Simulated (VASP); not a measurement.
# Hf7SiO15 (a cell with a defect) in VASP: a series of runs

Hf7SiO15 (a cell with a defect) is run at these levels: PBE; tasks: single point.

Everything below comes from runs of VASP 6.6.1. Logs are shortened: lines on timing, memory, paths and dates and some standing lists are left out, and cuts for length are marked.

## (1) The cell of the first run

The cell holds a defect, 23 atoms: a = 7.192 Å, b = 7.352 Å, c = 7.330 Å, α = 58.66°, β = 60.82°, γ = 60.52°.

## (2) Single point, PBE

Input file INCAR:

```
PREC = Accurate
ENCUT = 520
EDIFF = 1E-6
ISMEAR = -1
SIGMA = 0.01
LREAL = F
LASPH = T
NELM = 120
ALGO = Normal
ISIF = 2
LWAVE = F
LCHARG = T
GGA = PE
LELF = T
LVHAR = T
NBANDS = 99
GGA_COMPAT = F
```

Input file KPOINTS:

```
regular mesh
0
Gamma
  1 1 1
```

Input file POSCAR:

```
Hf7SiO15
1.0
    0.0000000000      5.0697034800      5.1017273300
    5.2943205200      0.0000000000      5.1017273300
    5.2943205200      5.0697034800      0.0000000000
Hf Si O
7 1 15
Direct
    0.2521412605      0.0076493779      0.0245135785
    0.2596069413      0.4796930557      1.0011458868
    0.7888678603      0.9683438486      0.4915407524
    0.2199384586      0.0314058248      0.5028882342
    0.7272127648      0.5153507024     -0.0052476609
    0.2483347305      0.4956568148      0.4640939183
    0.7648272770      1.0231142200      0.9480531773
    0.6395136863      0.5394185872      0.5408800041
    0.0297049012      0.3342637862      0.0621075691
    0.5286547904      0.8051903095      0.5598126164
    0.3978960091      0.4522950574      0.6750724636
    0.9034170581      0.9737932239      0.1638351039
    0.1539311611      0.3653864795      0.3425706580
    0.6218078842      0.8702757784      0.8757246697
    0.3497810143      0.6550778635      0.1036869269
    0.8583047227      0.1375787637      0.6008999486
    0.1490929611      0.8557196579      0.3950232798
    0.6410492224      0.3844442354      0.8593803452
    0.4212906786      0.0854204474      0.1378862065
    0.9182044888      0.5960753816      0.6585758952
    0.2065993711      0.1459210369      0.7244722426
    0.0653818396      0.7824672751      0.8603442938
    0.5838086767      0.2831108417      0.3368147914
```

Potentials or basis: VASP PAW PBE potentials, release 64 (Hf_pv, Si, O).

Launch:

```bash
> cat potpaw_PBE.64/Hf_pv/POTCAR potpaw_PBE.64/Si/POTCAR potpaw_PBE.64/O/POTCAR > POTCAR
> mpirun -np 1 vasp_gam > vasp.out
```

OUTCAR:

```text
PREC = Accurate
   ENCUT = 520
   EDIFF = 1E-6
   ISMEAR = -1
   LREAL = F
   LASPH = T
   NELM = 120
   ISIF = 2
   GGA = PE

 ion  position               nearest neighbor table
   1  0.252  0.008  0.025-  21 2.01  15 2.14  19 2.16  17 2.21   9 2.21  14 2.23  12 2.29   2 3.41
                             3 3.42   6 3.46   4 3.49   7 3.50   5 3.57   7 3.75   5 3.78   6 3.80
   2  0.260  0.480  0.001-  22 1.98  13 2.03   9 2.14  11 2.17  15 2.23  18 2.28  19 2.36   8 3.11
                             1 3.41   6 3.42   4 3.43   5 3.48   7 3.55   5 3.73   4 3.79   7 3.81
   3  0.789  0.968  0.492-  23 2.09  12 2.11  16 2.12  17 2.15  20 2.23  14 2.31  10 2.42   4 3.40
                             1 3.42   6 3.44   5 3.46   7 3.49   5 3.77   4 3.85   7 3.87
   4  0.220  0.031  0.503-  13 2.01  10 2.10  21 2.13  16 2.16  17 2.16  19 2.26  22 2.37   7 3.31
                             8 3.36   6 3.38   3 3.40   2 3.43   1 3.49   2 3.79   3 3.85   1 3.85
   5  0.727  0.515  0.995-   9 2.06  20 2.07  14 2.12  18 2.12  23 2.24  15 2.25   3 3.46   2 3.48
                             6 3.48   1 3.57   7 3.68   7 3.70   2 3.73   3 3.77   1 3.78
   6  0.248  0.496  0.464-  20 2.07  13 2.07  11 2.10  15 2.15  23 2.18  17 2.21  21 2.33   8 3.31
                             4 3.38   2 3.42   3 3.44   1 3.46   5 3.48   1 3.80
   7  0.765  0.023  0.948-  12 2.05  22 2.07  16 2.07  19 2.11  18 2.17  14 2.21   4 3.31   8 3.41
                             3 3.49   1 3.50   2 3.55   5 3.68   5 3.70   1 3.75   2 3.81   3 3.87
   8  0.640  0.539  0.541-  10 1.76  11 1.78  18 2.00  16 2.48   2 3.11   6 3.31   4 3.36   7 3.41

   9  0.030  0.334  0.062-   5 2.06   2 2.14   1 2.21
  10  0.529  0.805  0.560-   8 1.76   4 2.10   3 2.42
  11  0.398  0.452  0.675-   8 1.78   6 2.10   2 2.17
  12  0.903  0.974  0.164-   7 2.05   3 2.11   1 2.29
  13  0.154  0.365  0.343-   4 2.01   2 2.03   6 2.07
  14  0.622  0.870  0.876-   5 2.12   7 2.21   1 2.23   3 2.31
  15  0.350  0.655  0.104-   1 2.14   6 2.15   2 2.23   5 2.25
  16  0.858  0.138  0.601-   7 2.07   3 2.12   4 2.16   8 2.48
  17  0.149  0.856  0.395-   3 2.15   4 2.16   1 2.21   6 2.21
  18  0.641  0.384  0.859-   8 2.00   5 2.12   7 2.17   2 2.28
  19  0.421  0.085  0.138-   7 2.11   1 2.16   4 2.26   2 2.36
  20  0.918  0.596  0.659-   6 2.07   5 2.07   3 2.23
  21  0.207  0.146  0.724-   1 2.01   4 2.13   6 2.33
  22  0.065  0.782  0.860-   2 1.98   7 2.07   4 2.37
  23  0.584  0.283  0.337-   3 2.09   6 2.18   5 2.24

  LATTYP: Found a face centered orthorhombic cell.
 ALAT       =    10.1394069600
 B/A-ratio  =     1.0063167107
 C/A-ratio  =     1.0443057549

  Lattice vectors:

 A1 = (  -5.2943205200,   0.0000000000,  -5.1017273300)
 A2 = (  -5.2943205200,   5.0697034800,   0.0000000000)
 A3 = (   0.0000000000,   5.0697034800,  -5.1017273300)

Analysis of symmetry for initial positions (statically):
=====================================================================
 Subroutine PRICEL returns:
[... 155 lines left out ...]
   EFERMI =   0.00;   METHOD = LEGACY
   ISMEAR =    -1;   SIGMA  =   0.01  broadening in eV -4-tet -1-fermi 0-gaus
   EFERMI_NEDOS =   21; number of points for ismear=-14 and -15
   IALGO  =     38    algorithm
   IMIX   =      4    mixing-type and parameters
     AMIX     =   0.40;   BMIX     =  1.00
     AMIX_MAG =   1.60;   BMIX_MAG =  1.00
  volume/ion in A,a.u.               =      11.91        80.35
  Fermi-wavevector in a.u.,A,eV,Ry     =   1.379885  2.607604 25.906602  1.904082
  Thomas-Fermi vector in A             =   2.504813
   LORBIT       =      0    0 simple, 1 ext, 2 COOP (PROOUT), +10 PAW based schemes
   GGA     = PE    functional components
   LHFCALC =     F    Hartree Fock is set to
   AEXX    =    0.0000 exact exchange contribution
   IVDW    =     0    specifies the selected vdW correction
   LEPSILON=     F    determine dielectric tensor
   LRPA    =     F    only Hartree local field effects (RPA)
 non-spin polarized calculation
  energy-cutoff  :      520.00
  volume of cell :      273.87
 maximum number of plane-waves:      3694
 NGX is ok and might be reduce to    54
   NGX = 27   NGY = 27   NGZ = 27

 number of electron     164.0000005 magnetization

 Free energy of the ion-electron system (eV)
  ---------------------------------------------------
  ext. energy  EPLUGINS =         0.00000000
  ---------------------------------------------------
  free energy    TOTEN  =      -223.78855791 eV

  energy without entropy =     -223.78855791  energy(sigma->0) =     -223.78855791

 E-fermi :   4.7186     XC(G=0): -11.2551

 val. band max:        4.3874613766   @ k =   0.0000   0.0000   0.0000
 cond. band min:       6.8643769626   @ k =   0.0000   0.0000   0.0000
 fundamental gap:      2.4769155860
 Fermi energy:         4.7185547575

 k-point     1 :       0.0000    0.0000    0.0000
  band No.  band energies     occupation
      1     -26.7497      2.00000
      2     -26.7051      2.00000
      3     -26.6729      2.00000
      4     -26.6416      2.00000
      5     -26.6271      2.00000
      6     -26.5958      2.00000
[... 86 lines left out ...]
     93       8.6749      0.00000
     94       8.7253      0.00000
 [bands above 94 left out]

------------------------ aborting loop because EDIFF is reached ----------------------------------------

  FORCE on cell =-STRESS in cart. coord.  units (eV):
  Direction    XX          YY          ZZ          XY          YZ          ZX
  --------------------------------------------------------------------------------------
  -------------------------------------------------------------------------------------
  Total       -3.3641195     -9.1417885     -2.9452353     -0.5912935      1.3184723      1.1217673
  in kB      -19.6807648    -53.4812712    -17.2302093     -3.4591842      7.7133240      6.5625609
  external PRESSURE =     -30.1307484 kB  Pullay stress =       0.0000000 kB

 VOLUME and BASIS-vectors are now :
 -----------------------------------------------------------------------------
  energy-cutoff  :      520.00
  volume of cell :      273.87
      direct lattice vectors                 reciprocal lattice vectors
     0.000000000  5.069703480  5.101727330    -0.094440825  0.098625097  0.098006022
     5.294320520  0.000000000  5.101727330     0.094440825 -0.098625097  0.098006022
     5.294320520  5.069703480  0.000000000     0.094440825  0.098625097 -0.098006022

 POSITION                                       TOTAL-FORCE (eV/Angst)
 -----------------------------------------------------------------------------------
      0.17028      1.40256      1.32538         0.019344      0.021828     -0.032153
      2.54572      1.32194      3.77171         0.000288     -0.010108     -0.050109
      7.72910      6.49129      8.96481        -0.036736      0.032655      0.071572
      2.82872      3.66452      1.28229         0.066881     -0.050944      0.001897
      7.99497      8.72985      6.33922        -0.088599     -0.075595      0.006460
      5.08123      3.61180      3.79564        -0.041641     -0.034853     -0.033641
[... 15 lines left out ...]
      8.69757      4.69316      4.32550         0.035110      0.034498     -0.011805
      3.28209      4.66729      4.42279         0.024690      0.012716      0.023238
 -----------------------------------------------------------------------------------
    total drift:                               -0.000298     -0.000334     -0.000125

  FREE ENERGIE OF THE ION-ELECTRON SYSTEM (eV)
  ---------------------------------------------------
  free  energy   TOTEN  =      -223.7885579087 eV

  energy  without entropy=     -223.7885579087  energy(sigma->0) =     -223.78855791
```

It took 41 s on 1 thread of Intel Xeon 6975P-C (Granite Rapids), shared host; peak memory 0.4 GiB.

Results:

```yaml
Free_energy: -223.7886 eV
Pressure: -3.0 GPa
Largest_force: 0.164 eV/Å
```

Forces in eV/Å, atoms in the order of the input:
```
Hf   0.019  0.022 -0.032
Hf   0.000 -0.010 -0.050
Hf  -0.037  0.033  0.072
Hf   0.067 -0.051  0.002
Hf  -0.089 -0.076  0.006
Hf  -0.042 -0.035 -0.034
Hf  -0.062 -0.045  0.065
Si  -0.063  0.018  0.015
O   -0.026 -0.035  0.042
O    0.115 -0.105  0.050
O    0.056 -0.087 -0.111
O    0.036 -0.023 -0.005
O   -0.067  0.078  0.072
O    0.003  0.037 -0.009
O    0.018  0.045 -0.005
O   -0.067  0.103 -0.078
O    0.014 -0.035  0.002
O    0.068  0.088 -0.060
O   -0.027 -0.034  0.004
O    0.051  0.024  0.049
O   -0.027  0.042 -0.007
O    0.035  0.034 -0.012
O    0.025  0.013  0.023
```

Caveat: the k points lie up to 1.06 Å⁻¹ apart; spin-orbit coupling is left out, which moves the levels of the heavy elements.

## (3) Single point, PBE

Input file INCAR:

```
SYSTEM = Hf7SiO15
  PREC = Accurate
  ENCUT = 520
  EDIFF = 1E-6
  ISMEAR = -1
  SIGMA = 0.01
  LREAL = .False.
  LASPH = .True.
  NELM = 120
  ALGO = Normal
  ISIF = 2
  LWAVE = .False.
  LCHARG = .True.
  GGA = PE
  LELF = .True.
  LVHAR = .True.
  NBANDS = 99
  GGA_COMPAT = .False.
```

Input file KPOINTS:

```
Automatic mesh
0
Gamma
  1 1 1
  0 0 0
```

Input file POSCAR:

```
Hf7SiO15
1.0
    0.0000000000      5.0697034800      5.1017273300
    5.2943205200      0.0000000000      5.1017273300
    5.2943205200      5.0697034800      0.0000000000
Hf Si O
7 1 15
Direct
    0.2506304388      0.0154682592      0.0150482158
    0.2643708409      0.4705710244      1.0116282438
    0.7977050159      0.9860437836      0.4837079949
    0.2464847717      0.0350688879      0.4776475201
    0.7484919577      0.5467236766     -0.0270286582
    0.2649811477      0.5190885882      0.4427156662
    0.7836423888      1.0199147997      0.9529895532
    0.6410634265      0.4937022373      0.5554369259
    0.0278754469      0.3088634435      0.0763351844
    0.5515480748      0.7744104805      0.4967828623
    0.3834326267      0.4264117129      0.6993879015
    0.9109627773      0.9582215956      0.1775239600
    0.1538080042      0.3758990588      0.3513485617
    0.6054075397      0.9041584370      0.8436766185
    0.3607289105      0.6589422055      0.0881160780
    0.8656709894      0.1516401416      0.5953320119
    0.1717430885      0.8656120380      0.3801757784
    0.6494111294      0.4025821766      0.8437373417
    0.4337803918      0.1119371309      0.1185525033
    0.9342370998      0.6117357619      0.6476039352
    0.1683817515      0.0773542353      0.7607189382
   -0.0141597778      0.7190041898      0.9312761374
    0.5741884525      0.2805536217      0.3523258927
```

Potentials or basis: VASP PAW PBE potentials, release 64 (Hf_pv, Si, O).

Launch:

```bash
> cat potpaw_PBE.64/Hf_pv/POTCAR potpaw_PBE.64/Si/POTCAR potpaw_PBE.64/O/POTCAR > POTCAR
> mpirun -np 1 vasp_gam > vasp.out
```

OUTCAR:

```text
SYSTEM = Hf7SiO15
   PREC = Accurate
   ENCUT = 520
   EDIFF = 1E-6
   ISMEAR = -1
   LREAL = .False.
   LASPH = .True.
   NELM = 120
   ISIF = 2
   GGA = PE

 ion  position               nearest neighbor table
   1  0.251  0.015  0.015-  21 1.99   9 2.08  14 2.16  15 2.17  17 2.18  12 2.28  19 2.30   6 3.35
                             2 3.38   3 3.39   4 3.45   5 3.56   7 3.59   7 3.65   5 3.79
   2  0.264  0.471  0.012-  22 2.03  13 2.03  11 2.16  19 2.16  15 2.20   9 2.27  18 2.32   8 3.10
                             4 3.25   6 3.36   1 3.38   7 3.58   5 3.60   5 3.65   7 3.79
   3  0.798  0.986  0.484-  23 2.03  12 2.07  16 2.10  14 2.20  17 2.23  20 2.24  10 2.82   5 3.36
                             1 3.39   4 3.40   6 3.45   7 3.53   7 3.82   4 3.82   5 3.86
   4  0.246  0.035  0.478-  21 2.02  13 2.03  17 2.08  10 2.09  19 2.19  16 2.27   2 3.25   3 3.40
                             7 3.45   1 3.45   6 3.50   8 3.51   3 3.82   6 3.87
   5  0.748  0.547  0.973-  20 2.01   9 2.08  14 2.14  18 2.23  15 2.31  22 2.41  23 2.55   3 3.36
                             6 3.50   7 3.53   1 3.56   2 3.60   2 3.65   1 3.79   7 3.83   3 3.86
   6  0.265  0.519  0.443-  13 2.07  20 2.09  11 2.09  23 2.10  15 2.11  17 2.13   8 3.09   1 3.35
                             2 3.36   3 3.45   4 3.50   5 3.50   5 3.87   4 3.87
   7  0.784  0.020  0.953-  22 2.00  12 2.01  19 2.11  16 2.14  18 2.29  14 2.41  21 2.56   8 3.24
                             4 3.45   3 3.53   5 3.53   2 3.58   1 3.59   1 3.65   2 3.79   3 3.82
   8  0.641  0.494  0.555-  10 1.70  11 1.80  18 1.88  16 2.17   6 3.09   2 3.10   7 3.24   4 3.51

   9  0.028  0.309  0.076-   5 2.08   1 2.08   2 2.27
  10  0.552  0.774  0.497-   8 1.70   4 2.09   3 2.82
  11  0.383  0.426  0.699-   8 1.80   6 2.09   2 2.16
  12  0.911  0.958  0.178-   7 2.01   3 2.07   1 2.28
  13  0.154  0.376  0.351-   4 2.03   2 2.03   6 2.07
  14  0.605  0.904  0.844-   5 2.14   1 2.16   3 2.20   7 2.41
  15  0.361  0.659  0.088-   6 2.11   1 2.17   2 2.20   5 2.31
  16  0.866  0.152  0.595-   3 2.10   7 2.14   8 2.17   4 2.27
  17  0.172  0.866  0.380-   4 2.08   6 2.13   1 2.18   3 2.23
  18  0.649  0.403  0.844-   8 1.88   5 2.23   7 2.29   2 2.32
  19  0.434  0.112  0.119-   7 2.11   2 2.16   4 2.19   1 2.30
  20  0.934  0.612  0.648-   5 2.01   6 2.09   3 2.24
  21  0.168  0.077  0.761-   1 1.99   4 2.02   7 2.56
  22  0.986  0.719  0.931-   7 2.00   2 2.03   5 2.41
  23  0.574  0.281  0.352-   3 2.03   6 2.10   5 2.55

  LATTYP: Found a face centered orthorhombic cell.
 ALAT       =    10.1394069600
 B/A-ratio  =     1.0063167107
[... 187 lines left out ...]
 NGX is ok and might be reduce to    54
   NGX = 27   NGY = 27   NGZ = 27

 number of electron     164.0000010 magnetization

 Free energy of the ion-electron system (eV)
  ---------------------------------------------------
  ext. energy  EPLUGINS =         0.00000000
  ---------------------------------------------------
  free energy    TOTEN  =      -223.07758547 eV

  energy without entropy =     -223.07758547  energy(sigma->0) =     -223.07758547

 E-fermi :   5.3019     XC(G=0): -11.2545

 val. band max:        4.9965587599   @ k =   0.0000   0.0000   0.0000
 cond. band min:       6.8504876198   @ k =   0.0000   0.0000   0.0000
 fundamental gap:      1.8539288599
 Fermi energy:         5.3019254149

 k-point     1 :       0.0000    0.0000    0.0000
  band No.  band energies     occupation
      1     -26.7808      2.00000
      2     -26.7181      2.00000
      3     -26.7030      2.00000
      4     -26.6848      2.00000
      5     -26.6306      2.00000
      6     -26.5892      2.00000
[... 86 lines left out ...]
     93       8.7440      0.00000
     94       8.8133      0.00000
 [bands above 94 left out]

------------------------ aborting loop because EDIFF is reached ----------------------------------------

  FORCE on cell =-STRESS in cart. coord.  units (eV):
  Direction    XX          YY          ZZ          XY          YZ          ZX
  --------------------------------------------------------------------------------------
  -------------------------------------------------------------------------------------
  Total       -5.8822391     -8.3284648      2.8451264      2.0787577     -6.0963343      2.8295407
  in kB      -34.4122628    -48.7231671     16.6445522     12.1611438    -35.6647616     16.5533731
  external PRESSURE =     -22.1636259 kB  Pullay stress =       0.0000000 kB

 VOLUME and BASIS-vectors are now :
 -----------------------------------------------------------------------------
  energy-cutoff  :      520.00
  volume of cell :      273.87
      direct lattice vectors                 reciprocal lattice vectors
     0.000000000  5.069703480  5.101727330    -0.094440825  0.098625097  0.098006022
     5.294320520  0.000000000  5.101727330     0.094440825 -0.098625097  0.098006022
     5.294320520  5.069703480  0.000000000     0.094440825  0.098625097 -0.098006022

 POSITION                                       TOTAL-FORCE (eV/Angst)
 -----------------------------------------------------------------------------------
      0.16156      1.34691      1.35756         0.013939      0.036512     -0.080636
      2.55292      1.39923      3.74947        -0.102333      0.032114     -0.057836
      7.78134      6.49638      9.10020        -0.162168      0.102766     -0.023224
      2.71448      3.67114      1.43641         0.096033     -0.229261     -0.064923
      8.04575      8.72731      6.60784        -0.122446     -0.057982      0.051666
      5.09210      3.58781      4.00011        -0.115152     -0.038045     -0.037083
[... 15 lines left out ...]
      8.73711      9.71921      8.69765         0.093133      0.060054     -0.000779
      3.35067      4.69715      4.36066        -0.080775      0.048981     -0.364657
 -----------------------------------------------------------------------------------
    total drift:                                0.000155     -0.000271      0.000005

  FREE ENERGIE OF THE ION-ELECTRON SYSTEM (eV)
  ---------------------------------------------------
  free  energy   TOTEN  =      -223.0775854731 eV

  energy  without entropy=     -223.0775854731  energy(sigma->0) =     -223.07758547
```

stdout:

```text
POSCAR found type information on POSCAR HfSiO
 POSCAR found :  3 types and      23 ions
 scaLAPACK will be used
 -----------------------------------------------------------------------------
|                                                                             |
|                                                                             |
|     You have a (more or less) 'large supercell' and for larger cells it     |
|     might be more efficient to use real-space projection operators.         |
|     Therefore, try LREAL= Auto in the INCAR file.                           |
|     Mind: For very accurate calculation, you might also keep the            |
|     reciprocal projection scheme (i.e. LREAL=.FALSE.).                      |
|                                                                             |
 -----------------------------------------------------------------------------

 LDA part: xc-table for (Slater+PW92), standard interpolation
 POSCAR, INCAR and KPOINTS ok, starting setup
 FFT: planning ... GRIDC
 FFT: planning ... GRID_SOFT
 FFT: planning ... GRID
 WAVECAR not read
 entering main loop
```

It took 41 s on 1 thread of Intel Xeon 6975P-C (Granite Rapids), shared host; peak memory 0.4 GiB.

Results:

* Free energy: -223.0776 eV
* Pressure: -2.2 GPa
* Largest force: 1.704 eV/Å

Forces on the atoms (eV/Å):
```
Hf   0.014  0.037 -0.081
Hf  -0.102  0.032 -0.058
Hf  -0.162  0.103 -0.023
Hf   0.096 -0.229 -0.065
Hf  -0.122 -0.058  0.052
Hf  -0.115 -0.038 -0.037
Hf  -0.104 -0.118  0.100
Si  -0.074 -0.271  0.278
O   -0.070 -0.031  0.000
O    1.684  0.195  0.165
O    0.014 -0.108 -0.059
O   -0.073 -0.072  0.062
O   -0.107 -0.069  0.075
O   -0.067  0.003 -0.043
O   -0.052  0.108 -0.021
O   -0.479  0.275 -0.108
O   -0.116 -0.025 -0.015
O   -0.124  0.121 -0.067
O   -0.035 -0.086 -0.021
O    0.044  0.066  0.068
O   -0.062  0.058  0.163
O    0.093  0.060 -0.001
O   -0.081  0.049 -0.365
```

Caveat: the k points lie up to 1.06 Å⁻¹ apart; spin-orbit coupling is left out, which moves the levels of the heavy elements.
